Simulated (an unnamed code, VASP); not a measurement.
**Two plane-wave programs on Rh**

```xyz
3
Lattice="3.6900 0.0000 0.0000 0.0000 3.6900 0.0000 0.0000 0.0000 3.6900" Properties=species:S:1:pos:R:3 pbc="T T T"
Rh    1.8450    0.0000    0.0000
Rh    0.0000    1.8450    0.0000
Rh    0.0000    0.0000    1.8450
```

Alike in both runs: functional PBE; k mesh 6 × 6 × 6; occupations gaussian, width 0.1 eV; no spin polarisation.

The unnamed code relaxed the structure, and its values are those at the end. VASP's run is a single point on that final structure, the one shown.

|  | VASP | unnamed code |
| --- | --- | --- |
| version | VASP 6.6.1 | unnamed code |
| potentials or method | VASP PAW PBE potentials, release 64 (Rh_pv) | scalar-relativistic, plane waves, PAW |
| plane-wave cutoff (eV) | 520 | 420 |
| valence electrons in the cell | 45 | 51 |

|  | VASP | unnamed code | unnamed code less VASP |
| --- | --- | --- | --- |
| gap on the k mesh at the Fermi level (eV) | none | none | - |
| pressure (GPa) | -0.1 | -0.1 | -0.03 |

A gap of «none» marks a metal or a gap that the smearing closes. VASP's potentials hold 45 valence electrons a cell and the unnamed code's 51, so a difference there can come from the potentials and not from the codes.

Cost of the runs:

|  | unnamed code | VASP |
| --- | --- | --- |
| wall time | 7 s | not given |
| run on | 1 thread | 1 core |
| processor | Intel Xeon at 2.7 GHz | Intel Xeon 6975P-C (Granite Rapids) |
| launch command | `dft run input.yaml --threads 1 --pin off --max-ram 2560MiB --backend cpu --events-out ev --progress --plain --runs-dir out` | `mpirun -np 1 vasp_std > vasp.out` |

Each time is that of a single run on a host shared with other jobs, which can slow it. The unnamed code's time covers its whole relaxation, of 4 steps. The unnamed code was a development build. These times show the scale of the cost.
